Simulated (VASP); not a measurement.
A run of VASP 6.6.1 is set up as follows.

INCAR

```
PREC = Accurate
ENCUT = 500
EDIFF = 1E-6
ISMEAR = 0
SIGMA = 0.1
LREAL = F
LASPH = T
NELM = 120
ALGO = Normal
ISIF = 2
LWAVE = F
LCHARG = T
GGA = PE
LELF = T
LVHAR = T
NBANDS = 16
GGA_COMPAT = F
```

File KPOINTS:

```
Automatic mesh
0
Gamma
  6 6 4
```

Contents of POSCAR:

```
AlBP2
1.0
    3.5018370861      0.0000000000      0.0000000000
    0.0000000000      3.5018370861      0.0000000000
    0.0000000000      0.0000000000      5.2338067504
Al B P
1 1 2
Direct
    0.0000000000      0.0000000000      0.0000000000
    0.5000000000      0.5000000000      0.5000000000
    0.0000000000      0.5000000000      0.7077672686
    0.5000000000      0.0000000000      0.2922327314
```

Potentials or basis: VASP PAW PBE potentials, release 64 (Al, B, P).

Run with:

```bash
$ cat potpaw_PBE.64/Al/POTCAR potpaw_PBE.64/B/POTCAR potpaw_PBE.64/P/POTCAR > POTCAR
$ mpirun -np 1 vasp_std > vasp.out
```

Estimate the largest force.

0.009 eV/Å.

Estimate the band gap on the k mesh.

0.76 eV.

Predict the pressure.

-0.1 GPa.

Forces in eV/Å, atoms in the order of the input:
```
Al   0.000  0.000  0.000
B    0.000  0.000  0.000
P    0.000  0.000  0.009
P    0.000  0.000 -0.009
```

Caveat: semilocal functionals underestimate gaps, and a narrow one can read as zero. A k mesh can miss the band edges.

Timing: the PBE single point behind this (4 atoms in its input) needed 28 s on one MPI rank of Intel Xeon 8481C. The host was shared, so the time is rough.
